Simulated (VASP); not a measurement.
# MnO (Fm-3m) in VASP: notebook

The runs below take MnO through single point, with PBE.

Program: VASP 6.6.1. These are calculated values, not measurements. Logs are shortened: lines on timing, memory, paths and dates and some standing lists are left out, and cuts for length are marked.

**1. The cell of the first run**

It takes space group Fm-3m (No. 225, cubic). The conventional cell has a = 4.444 Å, b = 4.444 Å, c = 4.444 Å, α = 90.00°, β = 90.00°, γ = 90.00°. Mn (site symmetry m-3m) has 6 O at 2.22 Å within 2.9 Å. O (site symmetry m-3m) has 6 Mn at 2.22 Å within 2.9 Å.

**2. Single point, PBE**

File INCAR:

```
ALGO     = Normal         # electronic algorithm
EDIFF    = 1E-6           # SCF threshold, eV
ENCUT    = 600            # plane-wave cutoff, eV
GGA      = PE             # functional
GGA_COMPAT= F            
ISIF     = 2              # what is computed and relaxed
ISMEAR   = -1             # smearing method
LASPH    = T              # aspherical terms in the spheres
LCHARG   = F              # write CHGCAR
LREAL    = F              # projectors in reciprocal space
LWAVE    = F              # write WAVECAR
NBANDS   = 16             # bands
NELM     = 120            # most SCF steps
PREC     = Accurate       # precision mode
SIGMA    = 0.05           # smearing width, eV
```

File KPOINTS:

```
k-points
0
Gamma
  8 8 8
```

File POSCAR:

```
MnO
1.0
    0.0000000000      2.2220000000      2.2220000000
    2.2220000000      0.0000000000      2.2220000000
    2.2220000000      2.2220000000      0.0000000000
Mn O
1 1
Direct
    0.0000000000      0.0000000000      0.0000000000
    0.5000000000      0.5000000000      0.5000000000
```

Potentials or basis: VASP PAW PBE potentials, release 64 (Mn_pv, O).

Command:

```bash
> cat potpaw_PBE.64/Mn_pv/POTCAR potpaw_PBE.64/O/POTCAR > POTCAR
> mpirun -np 1 vasp_std > vasp.out
```

OUTCAR:

```text
EDIFF = 1E-6
   ENCUT = 600
   GGA = PE
   ISIF = 2
   ISMEAR = -1
   LASPH = T
   LREAL = F
   NELM = 120
   PREC = Accurate

 ion  position               nearest neighbor table
   1  0.000  0.000  0.000-   2 2.22   2 2.22   2 2.22   2 2.22   2 2.22   2 2.22
   2  0.500  0.500  0.500-   1 2.22   1 2.22   1 2.22   1 2.22   1 2.22   1 2.22

  LATTYP: Found a face centered cubic cell.
 ALAT       =     4.4440000000

  Lattice vectors:

 A1 = (   0.0000000000,   2.2220000000,   2.2220000000)
 A2 = (   2.2220000000,   0.0000000000,   2.2220000000)
 A3 = (   2.2220000000,   2.2220000000,   0.0000000000)

Analysis of symmetry for initial positions (statically):
=====================================================================
 Subroutine PRICEL returns:
 Original cell was already a primitive cell.

 Routine SETGRP: Setting up the symmetry group for a
 face centered cubic supercell.

 Subroutine GETGRP returns: Found 48 space group operations
 (whereof 48 operations were pure point group operations)
 out of a pool of 48 trial point group operations.

The static configuration has the point symmetry O_h .

Analysis of symmetry for dynamics (positions and initial velocities):
=====================================================================
 Subroutine PRICEL returns:
 Original cell was already a primitive cell.

 Routine SETGRP: Setting up the symmetry group for a
 face centered cubic supercell.

 Subroutine GETGRP returns: Found 48 space group operations
 (whereof 48 operations were pure point group operations)
 out of a pool of 48 trial point group operations.

The dynamic configuration has the point symmetry O_h .

 Subroutine INISYM returns: Found 48 space group operations
 (whereof 48 operations are pure point group operations),
 and found     1 'primitive' translations

----------------------------------------------------------------------------------------

                                     Primitive cell

  volume of cell :      21.9413

  direct lattice vectors                    reciprocal lattice vectors
     0.000000000  2.222000000  2.222000000    -0.225022502  0.225022502  0.225022502
     2.222000000  0.000000000  2.222000000     0.225022502 -0.225022502  0.225022502
     2.222000000  2.222000000  0.000000000     0.225022502  0.225022502 -0.225022502

  length of vectors
[... 73 lines left out ...]
   PREC   = accura    normal or accurate (medium, high low for compatibility)
   ISTART =      0    job   : 0-new  1-cont  2-samecut
   ICHARG =      2    charge: 1-file 2-atom 10-const
   ISPIN  =      1    spin polarized calculation?
   LNONCOLLINEAR =      F non collinear calculations
   LSORBIT =      F    spin-orbit coupling
   LASPH  =      T    aspherical Exc in radial PAW
   ENCUT  =  600.0 eV  44.10 Ry    6.64 a.u.   6.28  6.28  6.28*2*pi/ulx,y,z
   NELM   =    120;   NELMIN=  2; NELMDL= -5     # of ELM steps
   EDIFF  = 0.1E-05   stopping-criterion for ELM
   LREAL  =      F    real-space projection
   EDIFFG = 0.1E-04   stopping-criterion for IOM
   NSW    =      0    number of steps for IOM
   IBRION =     -1    ionic relax: 0-MD 1-quasi-New 2-CG
   NFREE  =      0    steps in history (QN), initial steepest desc. (CG)
   ISIF   =      2    stress and relaxation
   ISYM   =      2    0-nonsym 1-usesym 2-fastsym
   POTIM  = 0.5000    time-step for ionic-motion
   TEBEG  =    0.0;   TEEND  =   0.0 temperature during run
   PSTRESS=    0.0 pullay stress
   NELECT =      19.0000    total number of electrons
   NUPDOWN=      -1.0000    fix difference up-down
   EMIN   =  10.00;   EMAX   =-10.00  energy-range for DOS
   EFERMI =   0.00;   METHOD = LEGACY
   ISMEAR =    -1;   SIGMA  =   0.05  broadening in eV -4-tet -1-fermi 0-gaus
   EFERMI_NEDOS =   21; number of points for ismear=-14 and -15
   IALGO  =     38    algorithm
   IMIX   =      4    mixing-type and parameters
     AMIX     =   0.40;   BMIX     =  1.00
     AMIX_MAG =   1.60;   BMIX_MAG =  1.00
  volume/ion in A,a.u.               =      10.97        74.03
  Fermi-wavevector in a.u.,A,eV,Ry     =   1.560410  2.948747 33.128533  2.434878
  Thomas-Fermi vector in A             =   2.663626
   LORBIT       =      0    0 simple, 1 ext, 2 COOP (PROOUT), +10 PAW based schemes
   GGA     = PE    functional components
   LHFCALC =     F    Hartree Fock is set to
   AEXX    =    0.0000 exact exchange contribution
   IVDW    =     0    specifies the selected vdW correction
   LEPSILON=     F    determine dielectric tensor
   LRPA    =     F    only Hartree local field effects (RPA)
 non-spin polarized calculation
  energy-cutoff  :      600.00
  volume of cell :       21.94
 maximum number of plane-waves:       754
 NGX is ok and might be reduce to    28
   NGX = 13   NGY = 13   NGZ = 13

 number of electron      18.9999996 magnetization

 Free energy of the ion-electron system (eV)
  ---------------------------------------------------
  ext. energy  EPLUGINS =         0.00000000
  ---------------------------------------------------
  free energy    TOTEN  =       -14.27425244 eV

  energy without entropy =      -14.20907377  energy(sigma->0) =      -14.24166311

 E-fermi :   7.0237     XC(G=0): -12.0176

 val. band max:        7.0203131235   @ k =   0.2500   0.1250   0.0000
 cond. band min:       7.0296045507   @ k =   0.5000   0.1250   0.0000
 fundamental gap:      0.0092914272
 Fermi energy:         7.0236955284

 k-point     1 :       0.0000    0.0000    0.0000
  band No.  band energies     occupation
      1     -41.0774      2.00000
      2     -41.0774      2.00000
      3     -41.0774      2.00000
      4     -13.1426      2.00000
      5       3.2938      2.00000
      6       3.2938      2.00000
[... 433 lines left out ...]
      3     -41.0921      2.00000
      4     -12.2101      2.00000
      5      -0.0416      2.00000
      6       1.3086      2.00000
[... 8 lines left out ...]
     15      17.6449      0.00000
     16      20.3860      0.00000

 [... further k-points ...]
[... 5 lines left out ...]
  --------------------------------------------------------------------------------------
  -------------------------------------------------------------------------------------
  Total       -4.6068971     -4.6068971     -4.6068971      0.0000000      0.0000000      0.0000000
  in kB     -336.4007326   -336.4007326   -336.4007326      0.0000000      0.0000000      0.0000000
  external PRESSURE =    -336.4007326 kB  Pullay stress =       0.0000000 kB

 VOLUME and BASIS-vectors are now :
 -----------------------------------------------------------------------------
  energy-cutoff  :      600.00
  volume of cell :       21.94
      direct lattice vectors                 reciprocal lattice vectors
     0.000000000  2.222000000  2.222000000    -0.225022502  0.225022502  0.225022502
     2.222000000  0.000000000  2.222000000     0.225022502 -0.225022502  0.225022502
     2.222000000  2.222000000  0.000000000     0.225022502  0.225022502 -0.225022502

 POSITION                                       TOTAL-FORCE (eV/Angst)
 -----------------------------------------------------------------------------------
      0.00000      0.00000      0.00000         0.000000      0.000000      0.000000
      2.22200      2.22200      2.22200        -0.000000     -0.000000     -0.000000
 -----------------------------------------------------------------------------------
    total drift:                                0.000000      0.000000      0.000000

  FREE ENERGIE OF THE ION-ELECTRON SYSTEM (eV)
  ---------------------------------------------------
  free  energy   TOTEN  =       -14.2742524449 eV

  energy  without entropy=      -14.2090737741  energy(sigma->0) =      -14.24166311
```

OSZICAR:

```text
N       E                     dE             d eps       ncg     rms          rms(c)
DAV:   1     0.157868353441E+03    0.15787E+03   -0.12064E+04   928   0.154E+03
DAV:   2    -0.100565661403E+02   -0.16792E+03   -0.16047E+03  1056   0.380E+02
DAV:   3    -0.171503741483E+02   -0.70938E+01   -0.69839E+01  1024   0.837E+01
DAV:   4    -0.172099920017E+02   -0.59618E-01   -0.59609E-01  1064   0.802E+00
DAV:   5    -0.172107721750E+02   -0.78017E-03   -0.78017E-03  1024   0.921E-01    0.141E+01
DAV:   6    -0.174532583317E+02   -0.24249E+00   -0.27932E+01  1048   0.595E+01    0.209E+01
DAV:   7    -0.143986076315E+02    0.30547E+01   -0.23432E+01  1016   0.479E+01    0.481E+00
DAV:   8    -0.142690120401E+02    0.12960E+00   -0.73777E-01   928   0.858E+00    0.174E+00
DAV:   9    -0.142831889011E+02   -0.14177E-01   -0.94550E-02   992   0.259E+00    0.874E-01
DAV:  10    -0.142765615468E+02    0.66274E-02   -0.76158E-03   968   0.109E+00    0.487E-01
DAV:  11    -0.142745191367E+02    0.20424E-02   -0.62196E-03  1192   0.783E-01    0.148E-01
DAV:  12    -0.142746844844E+02   -0.16535E-03   -0.13448E-03  1048   0.470E-01    0.201E-01
DAV:  13    -0.142742541848E+02    0.43030E-03   -0.58196E-04  1176   0.291E-01    0.243E-02
DAV:  14    -0.142742526887E+02    0.14961E-05   -0.74535E-05   928   0.806E-02    0.622E-03
DAV:  15    -0.142742524449E+02    0.24381E-06   -0.33975E-06   976   0.183E-02
   1 F= -.14274252E+02 E0= -.14241663E+02  d E =-.651787E-01
```

Run time: 28 s. Hardware: 1 thread of AMD EPYC 7R43 (Zen 3), shared host; peak memory 0.12 GiB.

Results:

```yaml
Free_energy: -14.2743 eV
Pressure: -33.6 GPa
```

Caveat: an odd number of electrons without spin polarisation forces a metal; a magnetic or distorted state may lie lower; the run has no spin polarisation; semilocal functionals often make such compounds metallic where correlation or magnetic order opens a gap, which also shifts bond lengths. Spin polarisation is off, so any magnetic state and its effect on volume and gap are missing.

**3. Single point, PBE**

File INCAR:

```
SYSTEM = MnO
PREC     = Accurate       ! precision mode
ENCUT    = 600            ! plane-wave cutoff, eV
EDIFF    = 1E-6           ! SCF threshold, eV
ISMEAR   = -5             ! smearing method
SIGMA    = 0.1            ! smearing width, eV
LREAL    = .FALSE.        ! projectors in reciprocal space
LASPH    = .TRUE.         ! aspherical terms in the spheres
NELM     = 120            ! most SCF steps
ALGO     = Normal         ! electronic algorithm
ISIF     = 2              ! what is computed and relaxed
LWAVE    = .FALSE.        ! write WAVECAR
LCHARG   = .FALSE.        ! write CHGCAR
GGA      = PE             ! functional
NBANDS   = 16             ! bands
GGA_COMPAT= .FALSE.
```

File KPOINTS:

```
regular mesh
0
G
  8 8 8
  0 0 0
```

POSCAR is that of step 2.

Potentials or basis: VASP PAW PBE potentials, release 64 (Mn_pv, O).

Command:

```bash
> cat potpaw_PBE.64/Mn_pv/POTCAR potpaw_PBE.64/O/POTCAR > POTCAR
> mpirun -np 1 vasp_std > vasp.out
```

Wall time 33 s (1 thread of AMD EPYC 7R43 (Zen 3), shared host); peak memory 0.13 GiB.

It converged, with:

```yaml
Free_energy: -14.2454 eV
Pressure: -34.3 GPa
```

Levels at points of the mesh, in eV from the Fermi level:
```tsv
k point	band 8	band 9	band 10	band 11	band 12	band 13
(0.00, 0.00, 0.00)	-1.13	-1.13	-1.13	-0.57	-0.57	0.40
(0.50, 0.00, 0.00)	-0.14	-0.14	0.01	1.73	1.73	4.40
(0.50, 0.50, 0.00)	-2.31	-0.10	0.16	0.19	0.19	6.31
```

Caveat: an odd number of electrons without spin polarisation forces a metal; a magnetic or distorted state may lie lower; the run has no spin polarisation; semilocal functionals often make such compounds metallic where correlation or magnetic order opens a gap, which also shifts bond lengths; tetrahedron occupations give inexact forces and stress in metals.

**4. Single point, PBE**

File INCAR:

```
SYSTEM = MnO
PREC = Accurate
ENCUT = 600
EDIFF = 1E-6
ISMEAR = -1
SIGMA = 0.1
LREAL = .FALSE.
LASPH = .TRUE.
NELM = 120
ALGO = Normal
ISIF = 2
LWAVE = .FALSE.
LCHARG = .TRUE.
GGA = PE
LELF = .TRUE.
LVHAR = .TRUE.
NBANDS = 16
GGA_COMPAT = .FALSE.
```

KPOINTS is that of step 3.

POSCAR is that of step 3.

Command:

```bash
> cat potpaw_PBE.64/Mn_pv/POTCAR potpaw_PBE.64/O/POTCAR > POTCAR
> mpirun -np 1 vasp_std > vasp.out
```

It took 41 s on 1 thread of AMD EPYC 7R43 (Zen 3), shared host; peak memory 0.13 GiB.

The run converged. Its results:

- Free energy: -14.3660 eV
- Pressure: -32.5 GPa

Levels at points of the mesh, in eV from the Fermi level:
```tsv
k point	band 7	band 8	band 9	band 10	band 11	band 12	band 13	band 14
(0.00, 0.00, 0.00)	-3.74	-1.14	-1.14	-1.14	-0.58	-0.58	0.39	14.88
(0.50, 0.00, 0.00)	-5.44	-0.15	-0.15	0.01	1.73	1.73	4.39	8.53
(0.50, 0.50, 0.00)	-4.67	-2.32	-0.11	0.15	0.19	0.19	6.30	8.41
```

Caveat: an odd number of electrons without spin polarisation forces a metal; a magnetic or distorted state may lie lower; the run has no spin polarisation; semilocal functionals often make such compounds metallic where correlation or magnetic order opens a gap, which also shifts bond lengths. Spin polarisation is off, so any magnetic state and its effect on volume and gap are missing.

**5. Single point, PBE**

File INCAR:

```
SYSTEM = MnO
ALGO = Normal
EDIFF = 1E-6
ENCUT = 600
GGA = PE
GGA_COMPAT = .FALSE.
ISIF = 2
ISMEAR = -1
LASPH = .TRUE.
LCHARG = .FALSE.
LREAL = .FALSE.
LWAVE = .FALSE.
NBANDS = 16
NELM = 120
PREC = Accurate
SIGMA = 0.05
```

File KPOINTS:

```
k-points
0
G
  8 8 8
  0 0 0
```

POSCAR is that of step 4.

Command:

```bash
> cat potpaw_PBE.64/Mn_pv/POTCAR potpaw_PBE.64/O/POTCAR > POTCAR
> mpirun -np 1 vasp_std > vasp.out
```

It took 26 s on 1 thread of AMD EPYC 7R43 (Zen 3), shared host; peak memory 0.13 GiB.

It converged, with:

| Property | Result |
| --- | --- |
| Free energy | -14.2743 eV |
| Pressure | -33.6 GPa |

Levels at points of the mesh, in eV from the Fermi level:
```tsv
k point	band 6	band 7	band 8	band 9	band 10	band 11	band 12	band 13	band 14	band 15
(0.00, 0.00, 0.00)	-3.73	-3.73	-1.14	-1.14	-1.14	-0.58	-0.58	0.40	14.90	17.39
(0.50, 0.00, 0.00)	-5.43	-5.43	-0.15	-0.15	0.01	1.73	1.73	4.40	8.54	12.96
(0.50, 0.50, 0.00)	-4.66	-4.66	-2.31	-0.11	0.15	0.19	0.19	6.31	8.42	11.67
```

Caveat: an odd number of electrons without spin polarisation forces a metal; a magnetic or distorted state may lie lower; the run has no spin polarisation; semilocal functionals often make such compounds metallic where correlation or magnetic order opens a gap, which also shifts bond lengths. Spin polarisation is off, so any magnetic state and its effect on volume and gap are missing.

**6. Summary**

```csv
smearing,gap on the mesh (eV),pressure (GPa)
fermi-dirac 0.05 eV,none,-33.6
tetrahedron,none,-34.3
fermi-dirac 0.1 eV,none,-32.5
```

Alike in all rows: task single point; level PBE; potentials or basis VASP PAW PBE potentials, release 64 (Mn_pv, O); no spin polarisation; cell as given; k mesh 8 × 8 × 8; cutoff (eV) 600.

Every run on the cell as given and a fine mesh finds a metal.

Caveats: an odd number of electrons without spin polarisation forces a metal; a magnetic or distorted state may lie lower; the run has no spin polarisation; semilocal functionals often make such compounds metallic where correlation or magnetic order opens a gap, which also shifts bond lengths; tetrahedron occupations give inexact forces and stress in metals (some runs).

Absolute energies hang on the potentials; compare differences alone.
